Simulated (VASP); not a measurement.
# BPF2 in VASP: notebook

The runs below take BPF2 through single point, relaxation of the atoms, with PBE+D3(BJ).

All numbers are computed with VASP 6.6.1; they aren't measurements. Logs are shortened: lines on timing, memory, paths and dates and some standing lists are left out, and cuts for length are marked.

## Step 1: The cell of the first run

The cell holds a slab with vacuum, 4 atoms: a = 3.345 Å, b = 3.296 Å, c = 32.000 Å, α = 90.00°, β = 90.00°, γ = 120.49°.

## Step 2: Single point, PBE+D3(BJ) (strain along x +0.020, then relaxed in part)

Contents of INCAR:

```
SYSTEM = BPF2
PREC     = Accurate       ! precision mode
ENCUT    = 520            ! plane-wave cutoff, eV
EDIFF    = 1E-7           ! SCF threshold, eV
ISMEAR   = 0              ! smearing method
SIGMA    = 0.02           ! smearing width, eV
LREAL    = .False.        ! projectors in reciprocal space
LASPH    = .True.         ! aspherical terms in the spheres
NELM     = 100            ! most SCF steps
ALGO     = Normal         ! electronic algorithm
ISIF     = 2              ! what is computed and relaxed
LWAVE    = .False.        ! write WAVECAR
LCHARG   = .True.         ! write CHGCAR
LDIPOL   = .True.       
IDIPOL   = 3            
DIPOL    = 0.5 0.5 0.498
GGA      = PE             ! functional
IVDW     = 12             ! dispersion correction
LELF     = .True.         ! ELF
LVHAR    = .True.       
LVACPOTAV= .True.       
NBANDS   = 19             ! bands
```

Contents of KPOINTS:

```
Automatic mesh
0
Gamma
  9 9 1
  0 0 0
```

Contents of POSCAR:

```
BPF2
1.0
    3.3451586128      0.0000000000      0.0000000000
   -1.6725793064      2.8401885670      0.0000000000
    0.0000000000      0.0000000000     32.0000000000
B P F
1 1 2
Direct
    0.3333364880      0.6666729759      0.5096659351
    0.6678557778      0.3357115556      0.4901982165
    0.3318675295      0.6637350591      0.5529296978
    0.6669402047      0.3338804094      0.4400186506
```

Potentials or basis: VASP PAW PBE potentials, release 64 (B, P, F).

Started as:

```console
cat potpaw_PBE.64/B/POTCAR potpaw_PBE.64/P/POTCAR potpaw_PBE.64/F/POTCAR > POTCAR
mpirun -np 1 vasp_std > vasp.out
```

OUTCAR:

```text
SYSTEM = BPF2
   PREC = Accurate
   ENCUT = 520
   EDIFF = 1E-7
   ISMEAR = 0
   LREAL = .False.
   LASPH = .True.
   NELM = 100
   ISIF = 2
   GGA = PE
   IVDW = 12
 IVDW          = 12

 ion  position               nearest neighbor table
   1  0.333  0.667  0.510-   3 1.38   2 2.00   2 2.02   2 2.02
   2  0.668  0.336  0.490-   4 1.61   1 2.00   1 2.02   1 2.02
   3  0.332  0.664  0.553-   1 1.38
   4  0.667  0.334  0.440-   2 1.61

  Warning from LATTYP: Monoclinic adjustment (A1->A3, A2->A1, A3->A2)!
  LATTYP: Found a base centered orthorhombic cell.
 ALAT       =     3.3451586128
 B/A-ratio  =     1.6980890270
 C/A-ratio  =     9.5660635874

  Lattice vectors:

 A1 = (   1.6725793064,  -2.8401885670,   0.0000000000)
 A2 = (   1.6725793064,   2.8401885670,   0.0000000000)
 A3 = (   0.0000000000,   0.0000000000,  32.0000000000)

Analysis of symmetry for initial positions (statically):
=====================================================================
 Subroutine PRICEL returns:
 Original cell was already a primitive cell.

 Routine SETGRP: Setting up the symmetry group for a
 base centered orthorhombic supercell.

 Subroutine GETGRP returns: Found  2 space group operations
 (whereof  2 operations were pure point group operations)
 out of a pool of  8 trial point group operations.

The static configuration has the point symmetry C_1h.

Analysis of symmetry for dynamics (positions and initial velocities):
=====================================================================
 Subroutine PRICEL returns:
 Original cell was already a primitive cell.

 Routine SETGRP: Setting up the symmetry group for a
 base centered orthorhombic supercell.

 Subroutine GETGRP returns: Found  2 space group operations
 (whereof  2 operations were pure point group operations)
 out of a pool of  8 trial point group operations.

The dynamic configuration has the point symmetry C_1h.

 Subroutine INISYM returns: Found  2 space group operations
 (whereof  2 operations are pure point group operations),
 and found     1 'primitive' translations

----------------------------------------------------------------------------------------

                                     Primitive cell

  volume of cell :     304.0282

  direct lattice vectors                    reciprocal lattice vectors
     3.345158613  0.000000000  0.000000000     0.298939487  0.176044649  0.000000000
    -1.672579306  2.840188567  0.000000000     0.000000000  0.352089298  0.000000000
     0.000000000  0.000000000 32.000000000     0.000000000  0.000000000  0.031250000

  length of vectors
     3.345158613  3.296087473 32.000000000     0.346924394  0.352089298  0.031250000

  position of ions in fractional coordinates (direct lattice)
     0.333336488  0.666672976  0.509665935
     0.667855778  0.335711556  0.490198216
     0.331867530  0.663735059  0.552929698
     0.666940205  0.333880409  0.440018651

  ion indices of the primitive-cell ions
   primitive index   ion index
                 1           1
                 2           2
                 3           3
                 4           4

----------------------------------------------------------------------------------------

 KPOINTS: Automatic mesh

Automatic generation of k-mesh.
 Grid dimensions read from file:
 generate k-points for:    9    9    1

 Generating k-lattice:

  Cartesian coordinates                     Fractional coordinates (reciprocal lattice)
     0.033215499  0.019560517  0.000000000     0.111111111 -0.000000000  0.000000000
     0.000000000  0.039121033  0.000000000     0.000000000  0.111111111  0.000000000
     0.000000000  0.000000000  0.031250000     0.000000000  0.000000000  1.000000000

  Length of vectors
     0.038547155  0.039121033  0.031250000

  Shift w.r.t. Gamma in fractional coordinates (k-lattice)
     0.000000000  0.000000000  0.000000000

 Subroutine IBZKPT returns following result:
 ===========================================

 Found     25 irreducible k-points:

 Following reciprocal coordinates:
            Coordinates               Weight
  0.000000  0.000000  0.000000      1.000000
  0.111111  0.000000  0.000000      4.000000
  0.222222  0.000000  0.000000      4.000000
  0.333333  0.000000  0.000000      4.000000
  0.444444  0.000000  0.000000      4.000000
  0.000000  0.111111  0.000000      2.000000
[... 16 lines left out ...]
  0.333333  0.333333  0.000000      2.000000
  0.000000  0.444444  0.000000      2.000000
   k-points           NKPTS =     25   k-points in BZ     NKDIM =     25   number of bands    NBANDS=     19
   number of dos      NEDOS =    301   number of ions     NIONS =      4
   total plane-waves  NPLWV = 188160
   dimension x,y,z NGX =    28 NGY =   28 NGZ =  240
   dimension x,y,z NGXF=    56 NGYF=   56 NGZF=  480
   ions per type =               1   1   2
   NGX,Y,Z   is equivalent  to a cutoff of  13.92, 14.12, 12.47 a.u.
   NGXF,Y,Z  is equivalent  to a cutoff of  27.83, 28.24, 24.94 a.u.
 SYSTEM =  BPF2
   PREC   = accura    normal or accurate (medium, high low for compatibility)
   ISTART =      0    job   : 0-new  1-cont  2-samecut
   ICHARG =      2    charge: 1-file 2-atom 10-const
   ISPIN  =      1    spin polarized calculation?
   LNONCOLLINEAR =      F non collinear calculations
   LSORBIT =      F    spin-orbit coupling
   LASPH  =      T    aspherical Exc in radial PAW
   ENCUT  =  520.0 eV  38.22 Ry    6.18 a.u.   6.22  6.13 59.50*2*pi/ulx,y,z
   NELM   =    100;   NELMIN=  2; NELMDL= -5     # of ELM steps
   EDIFF  = 0.1E-06   stopping-criterion for ELM
   LREAL  =      F    real-space projection
   EDIFFG = 0.1E-05   stopping-criterion for IOM
   NSW    =      0    number of steps for IOM
   IBRION =     -1    ionic relax: 0-MD 1-quasi-New 2-CG
   NFREE  =      0    steps in history (QN), initial steepest desc. (CG)
   ISIF   =      2    stress and relaxation
   ISYM   =      2    0-nonsym 1-usesym 2-fastsym
   POTIM  = 0.5000    time-step for ionic-motion
   TEBEG  =    0.0;   TEEND  =   0.0 temperature during run
   PSTRESS=    0.0 pullay stress
   NELECT =      22.0000    total number of electrons
   NUPDOWN=      -1.0000    fix difference up-down
   EMIN   =  10.00;   EMAX   =-10.00  energy-range for DOS
   EFERMI =   0.00;   METHOD = LEGACY
   ISMEAR =     0;   SIGMA  =   0.02  broadening in eV -4-tet -1-fermi 0-gaus
   EFERMI_NEDOS =   21; number of points for ismear=-14 and -15
   IALGO  =     38    algorithm
   IMIX   =      4    mixing-type and parameters
     AMIX     =   0.40;   BMIX     =  1.00
     AMIX_MAG =   1.60;   BMIX_MAG =  1.00
  volume/ion in A,a.u.               =      76.01       512.92
  Fermi-wavevector in a.u.,A,eV,Ry     =   0.682199  1.289169  6.332091  0.465396
  Thomas-Fermi vector in A             =   1.761203
   LORBIT       =      0    0 simple, 1 ext, 2 COOP (PROOUT), +10 PAW based schemes
   GGA     = PE    functional components
   LHFCALC =     F    Hartree Fock is set to
   AEXX    =    0.0000 exact exchange contribution
   IVDW    =    12    specifies the selected vdW correction
   LEPSILON=     F    determine dielectric tensor
   LRPA    =     F    only Hartree local field effects (RPA)
 non-spin polarized calculation
 Gauss-broadening in eV      SIGMA  =   0.02
  energy-cutoff  :      520.00
  volume of cell :      304.03
 maximum number of plane-waves:      8246
 NGX is ok and might be reduce to    28
   NGX = 13   NGY = 13   NGZ =119

 dipolmoment           0.000000      0.000000     -0.000001 electrons x Angstroem

 number of electron      22.0000006 magnetization

 dipolmoment           0.000000      0.000000      0.055263 electrons x Angstroem

 Free energy of the ion-electron system (eV)
  ---------------------------------------------------
  ext. energy  EPLUGINS =         0.00000000
  ---------------------------------------------------
  free energy    TOTEN  =       -22.10811521 eV

  energy without entropy =      -22.10811521  energy(sigma->0) =      -22.10811521

 E-fermi :  -5.0815     XC(G=0):  -1.8560

 val. band max:       -5.2179317390   @ k =   0.0000   0.0000   0.0000
 cond. band min:      -4.3123347518   @ k =   0.0000   0.0000   0.0000
 fundamental gap:      0.9055969872
 Fermi energy:        -5.0814792017

 k-point     1 :       0.0000    0.0000    0.0000
  band No.  band energies     occupation
      1     -30.7809      2.00000
      2     -29.5221      2.00000
      3     -18.1277      2.00000
      4     -13.2753      2.00000
      5     -11.3663      2.00000
      6     -10.8177      2.00000
[... 11 lines left out ...]
     18       1.6612      0.00000
     19       2.0324      0.00000

 k-point     2 :       0.1111    0.0000    0.0000
  band No.  band energies     occupation
      1     -30.7687      2.00000
      2     -29.5092      2.00000
      3     -17.9921      2.00000
      4     -13.2588      2.00000
      5     -11.4269      2.00000
      6     -10.9682      2.00000
[... 11 lines left out ...]
     18       1.8716      0.00000
     19       2.2309      0.00000

 k-point     3 :       0.2222    0.0000    0.0000
  band No.  band energies     occupation
      1     -30.7376      2.00000
      2     -29.4762      2.00000
      3     -17.5987      2.00000
      4     -13.2356      2.00000
      5     -11.6481      2.00000
      6     -11.4060      2.00000
[... 11 lines left out ...]
     18       2.7101      0.00000
     19       2.8298      0.00000

 k-point     4 :       0.3333    0.0000    0.0000
  band No.  band energies     occupation
      1     -30.7022      2.00000
      2     -29.4384      2.00000
      3     -17.0065      2.00000
      4     -13.3327      2.00000
      5     -12.2447      2.00000
      6     -11.6778      2.00000
[... 407 lines left out ...]
     18       5.5242      0.00000
     19       5.6478      0.00000

 k-point    23 :       0.3333    0.3333    0.0000
  band No.  band energies     occupation
      1     -30.6601      2.00000
      2     -29.3937      2.00000
      3     -15.9567      2.00000
      4     -13.5522      2.00000
      5     -12.3365      2.00000
      6     -12.3156      2.00000
[... 11 lines left out ...]
     18       6.0443      0.00000
     19       6.1834      0.00000

 k-point    24 :       0.0000    0.4444    0.0000
  band No.  band energies     occupation
      1     -30.6720      2.00000
      2     -29.4069      2.00000
      3     -16.3462      2.00000
      4     -13.7090      2.00000
      5     -12.5583      2.00000
      6     -11.7981      2.00000
[... 11 lines left out ...]
     18       5.0379      0.00000
     19       5.4723      0.00000

 [... further k-points ...]

------------------------ aborting loop because EDIFF is reached ----------------------------------------

 vacuum level on the upper side and lower side of the slab       (xc-potential included)         0.262        -0.388

 Edisp (eV)   -0.38628

 E8    (eV) :    -0.1378

  FORCE on cell =-STRESS in cart. coord.  units (eV):
  Direction    XX          YY          ZZ          XY          YZ          ZX
  --------------------------------------------------------------------------------------
  -------------------------------------------------------------------------------------
  Total      -1.11145    -0.24331     0.37296     0.00000    -0.00150     0.00000
  in kB      -5.85716    -1.28221     1.96546     0.00000    -0.00789     0.00000
  external pressure =       -1.72 kB  Pullay stress =        0.00 kB

 VOLUME and BASIS-vectors are now :
 -----------------------------------------------------------------------------
  energy-cutoff  :      520.00
  volume of cell :      304.03
      direct lattice vectors                 reciprocal lattice vectors
     3.345158613  0.000000000  0.000000000     0.298939487  0.176044649  0.000000000
    -1.672579306  2.840188567  0.000000000     0.000000000  0.352089298  0.000000000
     0.000000000  0.000000000 32.000000000     0.000000000  0.000000000  0.031250000

 POSITION                                       TOTAL-FORCE (eV/Angst)
 -----------------------------------------------------------------------------------
      0.00000      1.89348     16.30931        -0.000000      0.005734     -0.225940
      1.67258      0.95348     15.68634         0.000000     -0.000296      0.085965
     -0.00000      1.88513     17.69375        -0.000000     -0.004222      0.232704
      1.67258      0.94828     14.08060         0.000000     -0.001215     -0.092728
 -----------------------------------------------------------------------------------
    total drift:                                0.000001      0.000063      0.002880

  FREE ENERGIE OF THE ION-ELECTRON SYSTEM (eV)
  ---------------------------------------------------
  free  energy   TOTEN  =       -22.4943982687 eV

  energy  without entropy=      -22.4943982687  energy(sigma->0) =      -22.49439827

 vacuum level on the upper side and lower side of the slab         2.098         1.045
```

Wall time 5 min (1 thread of AMD EPYC 9R45 (Zen 5), shared host); peak memory 0.47 GiB.

Results:

```yaml
Free_energy: -22.4944 eV
Largest_force: 0.233 eV/Å
Band_gap_on_the_k_mesh: 0.91 eV, direct
Dispersion_energy_per_atom: -0.097 eV
Ionisation_potential_of_the_upper_face: 7.32 eV
```

Forces on the atoms (eV/Å):
```
B    0.000  0.006 -0.226
P    0.000  0.000  0.086
F    0.000 -0.004  0.233
F    0.000 -0.001 -0.093
```

Levels at points of the mesh, in eV from the valence-band top:
```csv
k point,band 8,band 9,band 10,band 11,band 12,band 13,band 14,band 15
"(0.00, 0.00, 0.00)",-4.59,-4.55,-0.12,0.00,0.91,4.63,4.78,5.59
```

Caveat: the cell differs from its parent crystal (strain along x +0.020, then relaxed in part).

## Step 3: Relaxation of the atoms, PBE+D3(BJ) (strain along x +0.020)

Contents of INCAR:

```
PREC = Accurate
ENCUT = 520
EDIFF = 1E-6
ISMEAR = 0
SIGMA = 0.02
LREAL = False
LASPH = True
NELM = 100
ALGO = Normal
ISIF = 2
LWAVE = False
LCHARG = False
LDIPOL = True
IDIPOL = 3
DIPOL = 0.5 0.5 0.498
GGA = PE
IVDW = 12
IBRION = 2
NSW = 60
EDIFFG = -0.01
```

Contents of KPOINTS:

```
regular mesh
0
Gamma
  9 9 1
```

Contents of POSCAR:

```
BPF2
1.0
    3.3451586128      0.0000000000      0.0000000000
   -1.6725793064      2.8401885670      0.0000000000
    0.0000000000      0.0000000000     32.0000000000
B P F
1 1 2
Direct
    0.3333333333      0.6666666667      0.5097201516
    0.6666666667      0.3333333333      0.4901146376
    0.3333333333      0.6666666667      0.5530264581
    0.6666666667      0.3333333333      0.4399512527
```

Potentials or basis: VASP PAW PBE potentials, release 64 (B, P, F).

Started as:

```console
cat potpaw_PBE.64/B/POTCAR potpaw_PBE.64/P/POTCAR potpaw_PBE.64/F/POTCAR > POTCAR
mpirun -np 1 vasp_std > vasp.out
```

It took 16 min on 1 thread of AMD EPYC 9R45 (Zen 5), shared host; peak memory 0.53 GiB.

The run converged. Its results:

```
Free energy                  : -22.4954 eV
Energy gained by relaxing    : 0.3 meV/atom
Ionic steps                  : 16
Largest force after relaxing : 0.007 eV/Å
Band gap on the k mesh       : 0.92 eV, direct
Dispersion energy per atom   : -0.097 eV
```

Forces on the atoms (eV/Å):
```
B    0.000  0.005 -0.004
P    0.000  0.000  0.002
F    0.000 -0.004 -0.004
F    0.000 -0.001  0.005
```

Step by step:
| step | energy change (eV) | largest force (eV/Å) | pressure (GPa) |
| --- | --- | --- | --- |
| 1 | 0.0000 | 0.2394 | -0.20 |
| 2 | 0.0027 | 0.4074 | -0.41 |
| 3 | -0.0011 | 0.0481 | -0.28 |
| 4 | -0.0012 | 0.0295 | -0.26 |
| 5 | -0.0012 | 0.0232 | -0.27 |
| 6 | -0.0012 | 0.0187 | -0.26 |
| 7 | -0.0012 | 0.0265 | -0.26 |
| 8 | -0.0012 | 0.0257 | -0.26 |
| 9 | -0.0012 | 0.0184 | -0.25 |
| 10 | -0.0012 | 0.0172 | -0.25 |
| 11 | -0.0012 | 0.0142 | -0.25 |
| 12 | -0.0013 | 0.0141 | -0.26 |
| 13 | -0.0013 | 0.0361 | -0.27 |
| 14 | -0.0013 | 0.0213 | -0.26 |
| 15 | -0.0013 | 0.0148 | -0.26 |
| 16 | -0.0013 | 0.0067 | -0.26 |

Final structure:
```xyz
4
Lattice="3.3452 0.0000 0.0000 -1.6726 2.8402 0.0000 0.0000 0.0000 32.0000" Properties=species:S:1:pos:R:3 pbc="T T T"
B     0.0000    1.8928   16.3070
P     1.6726    0.9528   15.6867
F     0.0000    1.8859   17.6986
F     1.6726    0.9488   14.0777
```

Levels at points of the mesh, in eV from the valence-band top:
| k point | band 7 | band 8 | band 9 | band 10 | band 11 | band 12 | band 13 | band 14 | band 15 |
| --- | --- | --- | --- | --- | --- | --- | --- | --- | --- |
| (0.00, 0.00, 0.00) | -5.52 | -4.50 | -4.46 | -0.12 | 0.00 | 0.92 | 4.63 | 4.79 | 5.62 |

Caveat: the cell differs from its parent crystal (strain along x +0.020).

## Step 4: Single point, PBE+D3(BJ) (strain along x +0.050, then relaxed in part)

Contents of INCAR:

```
SYSTEM = BPF2
PREC     = Accurate       ! precision mode
ENCUT    = 520            ! plane-wave cutoff, eV
EDIFF    = 1E-7           ! SCF threshold, eV
ISMEAR   = 0              ! smearing method
SIGMA    = 0.02           ! smearing width, eV
LREAL    = .False.        ! projectors in reciprocal space
LASPH    = .True.         ! aspherical terms in the spheres
NELM     = 100            ! most SCF steps
ALGO     = Normal         ! electronic algorithm
ISIF     = 2              ! what is computed and relaxed
LWAVE    = .False.        ! write WAVECAR
LCHARG   = .False.        ! write CHGCAR
LDIPOL   = .True.       
IDIPOL   = 3            
DIPOL    = 0.5 0.5 0.498
GGA      = PE             ! functional
IVDW     = 12             ! dispersion correction
NBANDS   = 19             ! bands
```

Contents of KPOINTS:

```
regular mesh
0
Gamma
  9 9 1
  0 0 0
```

Contents of POSCAR:

```
BPF2
1.0
    3.4435456308      0.0000000000      0.0000000000
   -1.7217728154      2.8401885670      0.0000000000
    0.0000000000      0.0000000000     32.0000000000
B P F
1 1 2
Direct
    0.3340571528      0.6681143056      0.5096068944
    0.6699963858      0.3399927717      0.4903090653
    0.3291889000      0.6583778000      0.5527864174
    0.6667575613      0.3335151226      0.4401101228
```

Started as:

```console
cat potpaw_PBE.64/B/POTCAR potpaw_PBE.64/P/POTCAR potpaw_PBE.64/F/POTCAR > POTCAR
mpirun -np 1 vasp_std > vasp.out
```

Run time: 5.1 min. Hardware: 1 thread of AMD EPYC 9R45 (Zen 5), shared host; peak memory 0.5 GiB.

It converged, with:

```yaml
Free_energy: -22.4449 eV
Largest_force: 0.233 eV/Å
Band_gap_on_the_k_mesh: 0.91 eV, direct
Dispersion_energy_per_atom: -0.094 eV
```

Forces in eV/Å, atoms in the order of the input:
```
B    0.000  0.007 -0.225
P    0.000  0.000  0.085
F    0.000 -0.005  0.233
F    0.000 -0.002 -0.092
```

Levels at points of the mesh, in eV from the valence-band top:
```csv
k point,band 7,band 8,band 9,band 10,band 11,band 12,band 13,band 14,band 15,band 16
"(0.00, 0.00, 0.00)",-5.56,-4.71,-4.62,-0.22,0.00,0.91,4.40,4.67,5.56,6.23
```

Caveat: the cell differs from its parent crystal (strain along x +0.050, then relaxed in part).

## Step 5: Overview

```tsv
task	cell	gap on the mesh (eV)	largest force (eV/Å)
single point	a = 3.345, b = 3.296, c = 32.000 Å, angles 90.0, 90.0, 120.5°, 4 atoms	0.91	0.23
relaxation of the atoms	atoms relaxed from a = 3.345, b = 3.296, c = 32.000 Å, angles 90.0, 90.0, 120.5°, 4 atoms	0.92	0.01
single point	a = 3.444, b = 3.321, c = 32.000 Å, angles 90.0, 90.0, 121.2°, 4 atoms	0.91	0.23
```

Alike in all rows: level PBE+D3(BJ); potentials or basis VASP PAW PBE potentials, release 64 (B, P, F); no spin polarisation; k mesh 9 × 9 × 1; cutoff (eV) 520; smearing gaussian 0.02 eV.

Total energies depend on the potentials used, so only differences within one code and one set of settings carry meaning.
